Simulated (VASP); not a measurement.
Here is a VASP 6.6.1 calculation.

File INCAR:

```
PREC = Accurate ; ENCUT = 500
EDIFF = 1E-6 ; ISMEAR = 0
SIGMA = 0.01 ; LREAL = False
LASPH = True ; NELM = 120
ALGO = Normal ; ISIF = 2
LWAVE = False ; LCHARG = False
GGA = PE ; NBANDS = 20
GGA_COMPAT = False
```

The input KPOINTS:

```
regular mesh
0
Gamma
  8 8 8
```

Contents of POSCAR:

```
MoS2
1.0
    1.5875907325      0.9165959368      6.1939396414
   -1.5875907325      0.9165959368      6.1939396414
    0.0000000000     -1.8331918736      6.1939396414
Mo S
1 2
Direct
   -0.0000146007     -0.0000146007     -0.0000146007
    0.4170015116      0.4170015116      0.4170015116
    0.2496797557      0.2496797557      0.2496797557
```

Potentials or basis: VASP PAW PBE potentials, release 64 (Mo_sv, S).

The run is started by

```bash
$ cat potpaw_PBE.64/Mo_sv/POTCAR potpaw_PBE.64/S/POTCAR > POTCAR
$ mpirun -np 1 vasp_std > vasp.out
```

Question: What does it give for the largest force?

Answer: 0.098 eV/Å.

Question: Estimate the pressure.

Answer: 2.3 GPa.

Stress tensor (GPa, compression positive):
```
1.83 0.00 0.00
0.00 1.83 0.00
0.00 0.00 3.15
```

Timing: the PBE single point behind this (3 atoms in its input) took 95 s of wall time on one MPI rank of Intel Xeon 6975P-C (Granite Rapids). The host was shared, so the time is rough.
